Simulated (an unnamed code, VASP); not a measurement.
Ga4SbAs3 in VASP and in the unnamed code

INCAR

```
PREC = Accurate
ENCUT = 600
EDIFF = 1E-6
ISMEAR = 0
SIGMA = 0.1
LREAL = False
LASPH = True
NELM = 60
ALGO = Normal
ISIF = 3
LWAVE = False
LCHARG = False
GGA = PS
IBRION = 2
NSW = 100
EDIFFG = -0.005
```

File KPOINTS:

```
Automatic mesh
0
Gamma
  6 6 6
```

POSCAR

```
Ga4SbAs3
1.0
    5.7807183845      0.0000000000      0.0000000000
    0.0000000000     -5.7807183845      0.0000000000
    0.0000000000      0.0000000000     -5.7807183845
Ga Sb As
4 1 3
Direct
   -0.0088795825      0.5088795825      0.5088795825
    0.5088795825     -0.0088795825      0.5088795825
    0.5088795825      0.5088795825     -0.0088795825
   -0.0088795825     -0.0088795825     -0.0088795825
    0.2500000000      0.2500000000      0.2500000000
    0.7500000000      0.7500000000      0.2500000000
    0.7500000000      0.2500000000      0.7500000000
    0.2500000000      0.7500000000      0.7500000000
```

Input for the unnamed code:

```yaml
crystal:
  lattice:
    - [5.7807183845, 0.0, 0.0]
    - [0.0, -5.7807183845, 0.0]
    - [0.0, 0.0, -5.7807183845]
  atoms:
    - { symbol: Ga, position: [-0.0088795825, 0.5088795825, 0.5088795825] }
    - { symbol: Ga, position: [0.5088795825, -0.0088795825, 0.5088795825] }
    - { symbol: Ga, position: [0.5088795825, 0.5088795825, -0.0088795825] }
    - { symbol: Ga, position: [-0.0088795825, -0.0088795825, -0.0088795825] }
    - { symbol: Sb, position: [0.25, 0.25, 0.25] }
    - { symbol: As, position: [0.75, 0.75, 0.25] }
    - { symbol: As, position: [0.75, 0.25, 0.75] }
    - { symbol: As, position: [0.25, 0.75, 0.75] }
basis:
  ecutwfc: 420
kpoints:
  mp_grid: { grid: [6, 6, 6] }
hamiltonian:
  xc: pbesol
scf:
  occupations: { method: gaussian, width: 0.1 }
output:
  forces: true
  stress: true
  eigenvalues: true
relax:
  adjacent_minimum: "off"
  f_tol: 0.005
  max_steps: 80
  cell: { stress_tol: 0.05 }
```

Alike in both runs: task relaxation of cell and atoms; functional PBEsol; k mesh 6 × 6 × 6; occupations gaussian, width 0.1 eV; no spin polarisation.

|  | VASP | unnamed code |
| --- | --- | --- |
| version | VASP 6.6.1 | unnamed code |
| potentials or method | VASP PAW PBE potentials, release 64 (Ga_d, Sb, As) | scalar-relativistic, plane waves, PAW |
| plane-wave cutoff (eV) | 600 | 420 |
| valence electrons in the cell | 72 | 112 |

```csv
,VASP,unnamed code,unnamed code less VASP
"gap on the k mesh at the Fermi level, each at its own relaxed structure (eV)",none,none,-
relaxed volume (Å³/atom),24.13,24.09,-0.035
relaxed length of the cell vector where the two differ most in proportion (Å),5.779,5.777,-0.0028
```

VASP's potentials were made for PBE, not for PBEsol. A gap of «none» marks a metal or a gap that the smearing closes. VASP's potentials hold 72 valence electrons a cell and the unnamed code's 112, so a difference there can come from the potentials and not from the codes.

Spin-orbit coupling is off throughout.

Run times:

|  | VASP | unnamed code |
| --- | --- | --- |
| wall time | not given | 50 s |
| run on | 1 core | 2 threads |
| processor | AMD EPYC 9R45 (Zen 5) | Intel Xeon at 2.7 GHz |
| launch command | `mpirun -np 1 vasp_std > vasp.out` | `dft run input.yaml --threads 2 --pin off --max-ram 5120MiB --backend cpu --events-out ev --progress --plain --runs-dir out` |

Each time is that of a single run on a host shared with other jobs, which can slow it. The unnamed code's time covers its whole relaxation, of 4 steps. The unnamed code was a development build. These times show the scale of the cost.
